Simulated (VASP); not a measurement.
# TaC: single point with revpbe exchange, lda correlation

Crystal: TaC.

```
CELL_PARAMETERS angstrom
0.00000 2.06365 2.06365
2.06365 0.00000 2.06365
2.06365 2.06365 0.00000
ATOMIC_POSITIONS crystal
Ta 0.00000 0.00000 0.00000
C 0.50000 0.50000 0.50000
```

- Program: VASP 6.6.1
- Task: single point
- Functional: revpbe exchange, lda correlation
- Potentials or basis: VASP PAW PBE potentials, release 64 (Ta_pv, C)
- Cutoff: 600 eV
- k mesh: 8 × 8 × 8
- Occupations: fermi-dirac, width 0.15 eV
- Spin: non-collinear spin, typed start, spin-orbit coupling
- Starting moments: [[0.029, 0.045, -0.026], [0.0, 0.0, 0.0]] μB
- Dipole correction: no
- Further INCAR settings: ALGO = Normal; EDIFF = 1e-06; NBANDS = 27

```
Pressure                                              : 156.0 GPa
Net moment                                            : 0.00 μB per cell
Valence electrons inside the program's atomic spheres : Ta 9.64; C 2.74
```

Moments on the atoms (μB; x, y, z):
```
Ta  0.00 0.00 0.00
C   0.00 0.00 0.00
```

It took 9.2 min on 1 thread of Intel Xeon 8259CL, on a shared host, peak memory 0.36 GiB.

Caveat: the cell stands under pressure; the PAW data sets were made with another functional, which shifts forces and pressure a little.
